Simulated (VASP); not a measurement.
# TePdS in VASP: settings compared, part 2 of 2

VASP 6.6.1. The steps go on from the part before.

## 4. Relaxation of cell and atoms, r2SCAN

Contents of POSCAR:

```
TePdS
1.0
    4.0131658382      0.0000000000      0.0000000000
   -2.0065829191      3.4755035654      0.0000000000
    0.0000000000      0.0000000000     30.6553102384
Pd S Te
1 1 1
Direct
    0.3333333333      0.6666666667      0.2945200841
    0.6666666667      0.3333333333      0.3333345635
    0.6666666667      0.3333333333      0.2529062969
```

Contents of INCAR.step1:

```
SYSTEM = TePdS
PREC     = Accurate       ! precision mode
ENCUT    = 550            ! plane-wave cutoff, eV
ISMEAR   = -1             ! smearing method
SIGMA    = 0.02           ! smearing width, eV
LREAL    = .False.        ! projectors in reciprocal space
LASPH    = .True.         ! aspherical terms in the spheres
NELM     = 120            ! most SCF steps
LDIPOL   = .True.       
IDIPOL   = 3            
DIPOL    = 0.5 0.5 0.294
GGA      = PE             ! functional
ALGO     = Normal         ! electronic algorithm
EDIFF    = 1E-5           ! SCF threshold, eV
LWAVE    = .True.         ! write WAVECAR
LCHARG   = .False.        ! write CHGCAR
GGA_COMPAT= .False.      
IBRION   = 2              ! ionic algorithm
ISIF     = 3              ! what is computed and relaxed
EDIFFG   = -0.005         ! ionic threshold
NELMIN   = 4            
NSW      = 100            ! ionic steps
NELMDL   = -8           
LATTICE_CONSTRAINTS= .TRUE. .TRUE. .FALSE.
```

Contents of INCAR.step2:

```
SYSTEM = TePdS
PREC     = Accurate       ! precision mode
ENCUT    = 550            ! plane-wave cutoff, eV
EDIFF    = 1E-7           ! SCF threshold, eV
ISMEAR   = -1             ! smearing method
SIGMA    = 0.02           ! smearing width, eV
LREAL    = .False.        ! projectors in reciprocal space
LASPH    = .True.         ! aspherical terms in the spheres
NELM     = 120            ! most SCF steps
ALGO     = Normal         ! electronic algorithm
ISIF     = 3              ! what is computed and relaxed
LWAVE    = .False.        ! write WAVECAR
LCHARG   = .False.        ! write CHGCAR
LDIPOL   = .True.       
IDIPOL   = 3            
DIPOL    = 0.5 0.5 0.294
METAGGA  = R2SCAN         ! meta-GGA
LMIXTAU  = .True.       
IBRION   = 2              ! ionic algorithm
NSW      = 80             ! ionic steps
EDIFFG   = -0.005         ! ionic threshold
ISTART   = 1            
GGA_COMPAT= .False.      
NELMIN   = 4            
LATTICE_CONSTRAINTS= .TRUE. .TRUE. .FALSE.
```

Contents of KPOINTS:

```
Automatic mesh
0
Gamma
  6 6 1
  0 0 0
```

Potentials or basis: VASP PAW PBE potentials, release 64 (Pd, S, Te).

Started as:

```
cat potpaw_PBE.64/Pd/POTCAR potpaw_PBE.64/S/POTCAR potpaw_PBE.64/Te/POTCAR > POTCAR
cp INCAR.step1 INCAR
mpirun -np 1 vasp_std > vasp.out
cp INCAR.step2 INCAR
mpirun -np 1 vasp_std > vasp.out
```

OUTCAR:

```text
SYSTEM = TePdS
   PREC = Accurate
   ENCUT = 550
   EDIFF = 1E-7
   ISMEAR = -1
   LREAL = .False.
   LASPH = .True.
   NELM = 120
   ISIF = 3
   METAGGA = R2SCAN
   IBRION = 2
   NSW = 80
   EDIFFG = -0.005
   ISTART = 1
   NELMIN = 4

 ion  position               nearest neighbor table
   1  0.333  0.667  0.295-   2 2.60   2 2.60   2 2.60   3 2.64   3 2.64   3 2.64
   2  0.667  0.333  0.333-   3 2.47   1 2.60   1 2.60   1 2.60
   3  0.667  0.333  0.253-   2 2.47   1 2.64   1 2.64   1 2.64

  LATTYP: Found a hexagonal cell.
 ALAT       =     4.0131658382
 C/A-ratio  =     7.6386851365

  Lattice vectors:

 A1 = (   4.0131658382,   0.0000000000,   0.0000000000)
 A2 = (  -2.0065829191,   3.4755035654,   0.0000000000)
 A3 = (   0.0000000000,   0.0000000000,  30.6553102384)

Analysis of symmetry for initial positions (statically):
=====================================================================
 Subroutine PRICEL returns:
 Original cell was already a primitive cell.

 Routine SETGRP: Setting up the symmetry group for a
 hexagonal supercell.

 Subroutine GETGRP returns: Found  6 space group operations
 (whereof  6 operations were pure point group operations)
 out of a pool of 24 trial point group operations.

The static configuration has the point symmetry C_3v.

Analysis of symmetry for dynamics (positions and initial velocities):
=====================================================================
 Subroutine PRICEL returns:
 Original cell was already a primitive cell.

 Routine SETGRP: Setting up the symmetry group for a
 hexagonal supercell.

 Subroutine GETGRP returns: Found  6 space group operations
 (whereof  6 operations were pure point group operations)
 out of a pool of 24 trial point group operations.

The dynamic configuration has the point symmetry C_3v.

 Subroutine INISYM returns: Found  6 space group operations
[... 125 lines left out ...]
  ---------------------------------------------------
  ext. energy  EPLUGINS =         0.00000000
  ---------------------------------------------------
  free energy    TOTEN  =       -56.35311999 eV

  energy without entropy =      -56.35248044  energy(sigma->0) =      -56.35280021

------------------------ aborting loop because EDIFF is reached ----------------------------------------

  FORCE on cell =-STRESS in cart. coord.  units (eV):
  Direction    XX          YY          ZZ          XY          YZ          ZX
  --------------------------------------------------------------------------------------
  -------------------------------------------------------------------------------------
  Total       -0.6955120     -0.6955120     -0.7510910      0.0000000     -0.0000000      0.0000000
  in kB       -2.6061815     -2.6061815     -2.8144438      0.0000000     -0.0000000      0.0000000
  external PRESSURE =      -2.6756023 kB  Pullay stress =       0.0000000 kB
[... 283 lines left out ...]
--------------------------------------- Ionic step        9  -------------------------------------------

 number of electron      22.0000001 magnetization

 dipolmoment           0.000000      0.000000      0.122727 electrons x Angstroem

 Free energy of the ion-electron system (eV)
  ---------------------------------------------------
  ext. energy  EPLUGINS =         0.00000000
  ---------------------------------------------------
  free energy    TOTEN  =       -56.36080151 eV

  energy without entropy =      -56.36036726  energy(sigma->0) =      -56.36058438

 E-fermi :  -2.1972     XC(G=0):  -2.0349

 val. band max:       -2.2588606594   @ k =   0.0000   0.0000   0.0000
 cond. band min:      -2.1212492303   @ k =   0.3333   0.3333   0.0000
 fundamental gap:      0.1376114291
 Fermi energy:        -2.1972133660

 k-point     1 :       0.0000    0.0000    0.0000
  band No.  band energies     occupation
      1     -17.7800      2.00000
      2     -14.3924      2.00000
      3      -8.3586      2.00000
      4      -7.7921      2.00000
      5      -7.7921      2.00000
      6      -6.4309      2.00000
      7      -6.4309      2.00000
      8      -4.6451      2.00000
      9      -2.6918      2.00000
     10      -2.6918      2.00000
     11      -2.2589      1.91232
     12      -1.5426      0.00000
     13      -1.5426      0.00000
     14       0.2728      0.00000
[... 97 lines left out ...]
      4      -7.8482      2.00000
      5      -7.3936      2.00000
      6      -7.1543      2.00000
      7      -5.9151      2.00000
      8      -5.8291      2.00000
      9      -5.3211      2.00000
     10      -5.0664      2.00000
     11      -4.4741      2.00000
     12      -2.1212      0.04384
     13      -0.3208      0.00000
     14       2.8761      0.00000
     15       3.0603      0.00000

------------------------ aborting loop because EDIFF is reached ----------------------------------------

 vacuum level on the upper side and lower side of the slab       (xc-potential included)         0.786        -0.801

  FORCE on cell =-STRESS in cart. coord.  units (eV):
  Direction    XX          YY          ZZ          XY          YZ          ZX
  --------------------------------------------------------------------------------------
  -------------------------------------------------------------------------------------
  Total        0.0028753      0.0028753     -0.0166014      0.0000000      0.0000000      0.0000000
  in kB        0.0109219      0.0109219     -0.0630618      0.0000000      0.0000000      0.0000000
  external PRESSURE =      -0.0137393 kB  Pullay stress =       0.0000000 kB
[... 18 lines left out ...]
  FREE ENERGIE OF THE ION-ELECTRON SYSTEM (eV)
  ---------------------------------------------------
  free  energy   TOTEN  =       -56.3608015081 eV

  energy  without entropy=      -56.3603672608  energy(sigma->0) =      -56.36058438

 reached required accuracy - stopping structural energy minimisation

 vacuum level on the upper side and lower side of the slab         2.578         0.964
```

OUTCAR.step1:

```text
SYSTEM = TePdS
   PREC = Accurate
   ENCUT = 550
   ISMEAR = -1
   LREAL = .False.
   LASPH = .True.
   NELM = 120
   GGA = PE
   EDIFF = 1E-5
[... 445 lines left out ...]
  Total        0.0029860      0.0029860     -0.0290716      0.0000000     -0.0000000     -0.0000000
  in kB        0.0111755      0.0111755     -0.1088045      0.0000000     -0.0000000     -0.0000000
  external PRESSURE =      -0.0288178 kB  Pullay stress =       0.0000000 kB
[... 18 lines left out ...]
  FREE ENERGIE OF THE ION-ELECTRON SYSTEM (eV)
  ---------------------------------------------------
  free  energy   TOTEN  =       -12.4736232165 eV

  energy  without entropy=      -12.4734198524  energy(sigma->0) =      -12.47352153

 reached required accuracy - stopping structural energy minimisation

 vacuum level on the upper side and lower side of the slab         2.522         0.965
```

OSZICAR.step1:

```text
N       E                     dE             d eps       ncg     rms          rms(c)
DAV:   1     0.173207084280E+03    0.17321E+03   -0.65882E+03   210   0.103E+03
DAV:   2     0.963296807459E+01   -0.16357E+03   -0.15886E+03   351   0.169E+02
DAV:   3    -0.125036772850E+02   -0.22137E+02   -0.22001E+02   266   0.762E+01
[... 35 lines left out ...]
DAV:   1    -0.124742268876E+02   -0.67359E-03   -0.21050E-02   210   0.115E+00    0.176E-01
DAV:   2    -0.124738550874E+02    0.37180E-03   -0.47738E-03   259   0.760E-01    0.106E-01
DAV:   3    -0.124736510784E+02    0.20401E-03   -0.79157E-04   252   0.337E-01    0.359E-02
DAV:   4    -0.124736263430E+02    0.24735E-04   -0.15340E-04   266   0.716E-02    0.166E-02
DAV:   5    -0.124736232165E+02    0.31265E-05   -0.14488E-05   217   0.365E-02
   4 F= -.12473623E+02 E0= -.12473522E+02  d E =-.694115E-04
```

Run time: 83 min. Hardware: 1 thread of Intel Xeon 6975P-C (Granite Rapids), shared host; peak memory 0.75 GiB.

Results:

```
Free energy                           : -56.3608 eV
Relaxed cell                          : a = 3.986 Å, b = 3.986 Å, c = 30.655 Å, α = 90.00°, β = 90.00°, γ = 120.00°
Space group after relaxing (to 0.1 Å) : P3m1 (No. 156)
Energy gained by relaxing             : 2.6 meV/atom
Ionic steps                           : 9
Band gap on the k mesh                : 0.14 eV (least direct gap 0.72 eV)
```

The path:
| step | energy change (eV) | largest force (eV/Å) | pressure (GPa) | volume (Å³) |
| --- | --- | --- | --- | --- |
| 1 | 0.0000 | 0.3602 | -0.27 | 427.57 |
| 2 | -0.0040 | 0.2583 | 0.20 | 418.06 |
| 3 | -0.0075 | 0.0213 | 0.00 | 421.88 |
| 4 | -0.0076 | 0.0259 | 0.01 | 421.77 |
| 5 | -0.0077 | 0.0131 | -0.01 | 421.92 |
| 6 | -0.0077 | 0.0119 | -0.01 | 421.95 |
| 7 | -0.0077 | 0.0141 | -0.01 | 422.00 |
| 8 | -0.0077 | 0.0111 | -0.01 | 421.97 |
| 9 | -0.0077 | 0.0003 | 0.00 | 421.78 |

Final structure:
```
Pd S Te
1.0
     3.98590    0.00000    0.00000
    -1.99295    3.45189    0.00000
     0.00000    0.00000   30.65531
Pd S Te
1 1 1
Direct
  0.33333 0.66667 0.29433
  0.66667 0.33333 0.33318
  0.66667 0.33333 0.25325
```

Caveat: the relaxation moved the vacuum too, so the length across it says nothing of the material; the PAW data sets were made with another functional, which shifts forces and pressure a little; spin-orbit coupling is left out, which moves the levels of the heavy elements.

## 5. Single point, PBE0

This run uses another cell than the first one.

Contents of POSCAR:

```
TePdS
1.0
    3.9885839222      0.0000000000      0.0000000000
   -1.9942919611      3.4542150017      0.0000000000
    0.0000000000      0.0000000000     30.6553102384
Pd S Te
1 1 1
Direct
    0.3333333333      0.6666666667      0.2943292220
    0.6666666667      0.3333333333      0.3331504490
    0.6666666667      0.3333333333      0.2532812735
```

Contents of INCAR.step1:

```
SYSTEM = TePdS
PREC     = Accurate       ! precision mode
ENCUT    = 520            ! plane-wave cutoff, eV
EDIFF    = 1E-5           ! SCF threshold, eV
ISMEAR   = 0              ! smearing method
SIGMA    = 0.01           ! smearing width, eV
LREAL    = .False.        ! projectors in reciprocal space
LASPH    = .True.         ! aspherical terms in the spheres
NELM     = 100            ! most SCF steps
ALGO     = Normal         ! electronic algorithm
ISIF     = 2              ! what is computed and relaxed
LWAVE    = .True.         ! write WAVECAR
LCHARG   = .False.        ! write CHGCAR
LDIPOL   = .True.       
IDIPOL   = 3            
DIPOL    = 0.5 0.5 0.294
NBANDS   = 18             ! bands
GGA      = PE             ! functional
```

Contents of INCAR.step2:

```
SYSTEM = TePdS
PREC     = Accurate       ! precision mode
ENCUT    = 520            ! plane-wave cutoff, eV
EDIFF    = 1E-6           ! SCF threshold, eV
ISMEAR   = 0              ! smearing method
SIGMA    = 0.01           ! smearing width, eV
LREAL    = .False.        ! projectors in reciprocal space
LASPH    = .True.         ! aspherical terms in the spheres
NELM     = 100            ! most SCF steps
ALGO     = Normal         ! electronic algorithm
ISIF     = 2              ! what is computed and relaxed
LWAVE    = .False.        ! write WAVECAR
LCHARG   = .False.        ! write CHGCAR
LDIPOL   = .True.       
IDIPOL   = 3            
DIPOL    = 0.5 0.5 0.294
GGA      = PE             ! functional
LHFCALC  = .True.         ! exact exchange
AEXX     = 0.25           ! exact-exchange fraction
PRECFOCK = Normal       
NBANDS   = 18             ! bands
ISTART   = 1
```

Contents of KPOINTS:

```
regular mesh
0
Gamma
  6 6 1
  0 0 0
```

Potentials or basis: VASP PAW PBE potentials, release 64 (Pd, S, Te).

Started as:

```
cat potpaw_PBE.64/Pd/POTCAR potpaw_PBE.64/S/POTCAR potpaw_PBE.64/Te/POTCAR > POTCAR
cp INCAR.step1 INCAR
mpirun -np 1 vasp_std > vasp.out
cp INCAR.step2 INCAR
mpirun -np 1 vasp_std > vasp.out
```

OUTCAR:

```text
SYSTEM = TePdS
   PREC = Accurate
   ENCUT = 520
   EDIFF = 1E-6
   ISMEAR = 0
   LREAL = .False.
   LASPH = .True.
   NELM = 100
   ISIF = 2
   GGA = PE
   LHFCALC = .True.
   AEXX = 0.25
   PRECFOCK = Normal
   ISTART = 1

 ion  position               nearest neighbor table
   1  0.333  0.667  0.294-   2 2.59   2 2.59   2 2.59   3 2.62   3 2.62   3 2.62
   2  0.667  0.333  0.333-   3 2.45   1 2.59   1 2.59   1 2.59
   3  0.667  0.333  0.253-   2 2.45   1 2.62   1 2.62   1 2.62

  LATTYP: Found a hexagonal cell.
 ALAT       =     3.9885839222
 C/A-ratio  =     7.6857628763

  Lattice vectors:

 A1 = (   3.9885839222,   0.0000000000,   0.0000000000)
 A2 = (  -1.9942919611,   3.4542150017,   0.0000000000)
 A3 = (   0.0000000000,   0.0000000000,  30.6553102384)

Analysis of symmetry for initial positions (statically):
=====================================================================
 Subroutine PRICEL returns:
 Original cell was already a primitive cell.

 Routine SETGRP: Setting up the symmetry group for a
 hexagonal supercell.

 Subroutine GETGRP returns: Found  6 space group operations
 (whereof  6 operations were pure point group operations)
[... 163 lines left out ...]
 fundamental gap:      0.5930144219
 Fermi energy:        -2.1926124319

 k-point     1 :       0.0000    0.0000    0.0000
  band No.  band energies     occupation
      1     -19.2541      2.00000
      2     -15.7074      2.00000
      3      -9.4073      2.00000
      4      -8.9907      2.00000
      5      -8.9907      2.00000
      6      -7.4290      2.00000
[... 124 lines left out ...]
      5      -8.3396      2.00000
      6      -8.1343      2.00000
[... 10 lines left out ...]
     17       5.0114      0.00000
     18       5.0298      0.00000

------------------------ aborting loop because EDIFF is reached ----------------------------------------

 vacuum level on the upper side and lower side of the slab       (xc-potential included)         0.647        -0.893

  FORCE on cell =-STRESS in cart. coord.  units (eV):
  Direction    XX          YY          ZZ          XY          YZ          ZX
  --------------------------------------------------------------------------------------
  -------------------------------------------------------------------------------------
  Total       -0.5245248     -0.5245248     -1.0891555      0.0000000      0.0000000     -0.0000000
  in kB       -1.9897695     -1.9897695     -4.1316798      0.0000000      0.0000000     -0.0000000
  external PRESSURE =      -2.7037396 kB  Pullay stress =       0.0000000 kB

 VOLUME and BASIS-vectors are now :
 -----------------------------------------------------------------------------
  energy-cutoff  :      520.00
  volume of cell :      422.35
      direct lattice vectors                 reciprocal lattice vectors
     3.988583922  0.000000000  0.000000000     0.250715547  0.144750689  0.000000000
    -1.994291961  3.454215002  0.000000000     0.000000000  0.289501377  0.000000000
     0.000000000  0.000000000 30.655310238     0.000000000  0.000000000  0.032620776

 POSITION                                       TOTAL-FORCE (eV/Angst)
 -----------------------------------------------------------------------------------
     -0.00000      2.30281      9.02275        -0.000000     -0.000000      0.124204
      1.99429      1.15141     10.21283         0.000000      0.000000     -0.504317
      1.99429      1.15141      7.76442         0.000000     -0.000000      0.380113
 -----------------------------------------------------------------------------------
    total drift:                                0.000000     -0.000000     -0.000351

  FREE ENERGIE OF THE ION-ELECTRON SYSTEM (eV)
  ---------------------------------------------------
  free  energy   TOTEN  =       -16.9318172277 eV

  energy  without entropy=      -16.9318172277  energy(sigma->0) =      -16.93181723

 vacuum level on the upper side and lower side of the slab         2.430         0.866
```

It took 41 min on 1 thread of Intel Xeon Platinum 8259CL at 2.50GHz (Skylake/Cascade Lake), shared host; peak memory 0.63 GiB.

What came out:

| Property | Result |
| --- | --- |
| Free energy | -16.9318 eV |
| Largest force | 0.504 eV/Å |
| Band gap on the k mesh | 0.59 eV (least direct gap 1.09 eV) |

Forces on the atoms (eV/Å):
```
Pd   0.000  0.000  0.124
S    0.000  0.000 -0.504
Te   0.000  0.000  0.380
```

Caveat: the PAW data sets were made with another functional, which shifts forces and pressure a little; spin-orbit coupling is left out, which moves the levels of the heavy elements.

## 6. Summary

```tsv
task	level	potentials or basis	cell	cutoff (eV)	smearing	grid for exact exchange (PRECFOCK)	share of exact exchange	gap on the mesh (eV)	relaxed volume (Å³/atom)
relaxation of cell and atoms	PBEsol	VASP PAW PBE potentials, release 64 (Pd, S, Te)	relaxed from a = 4.013, b = 4.013, c = 30.655 Å, angles 90.0, 90.0, 120.0°, 3 atoms, atomic positions A	500	fermi-dirac 0.02 eV	-	-	0.28	136.28
relaxation of cell and atoms	LDA	VASP PAW LDA potentials, release 64 (Pd, S, Te)	relaxed from a = 4.013, b = 4.013, c = 30.655 Å, angles 90.0, 90.0, 120.0°, 3 atoms, atomic positions A	500	fermi-dirac 0.02 eV	-	-	0.23	133.20
relaxation of cell and atoms	r2SCAN	VASP PAW PBE potentials, release 64 (Pd, S, Te)	relaxed from a = 4.013, b = 4.013, c = 30.655 Å, angles 90.0, 90.0, 120.0°, 3 atoms, atomic positions A	550	fermi-dirac 0.02 eV	-	-	0.14	140.59
single point	PBE0	VASP PAW PBE potentials, release 64 (Pd, S, Te)	a = 3.989, b = 3.989, c = 30.655 Å, angles 90.0, 90.0, 120.0°, 3 atoms, atomic positions B	520	gaussian 0.01 eV	Normal	0.25	0.59	-
```

Alike in all rows: no spin polarisation; k mesh 6 × 6 × 1.

Caveats: spin-orbit coupling is left out, which moves the levels of the heavy elements; the relaxation moved the vacuum too, so the length across it says nothing of the material (at least some runs); the PAW data sets were made with another functional, which shifts forces and pressure a little (at least some runs).

Total energies depend on the potentials used, so only differences within one code and one set of settings carry meaning.
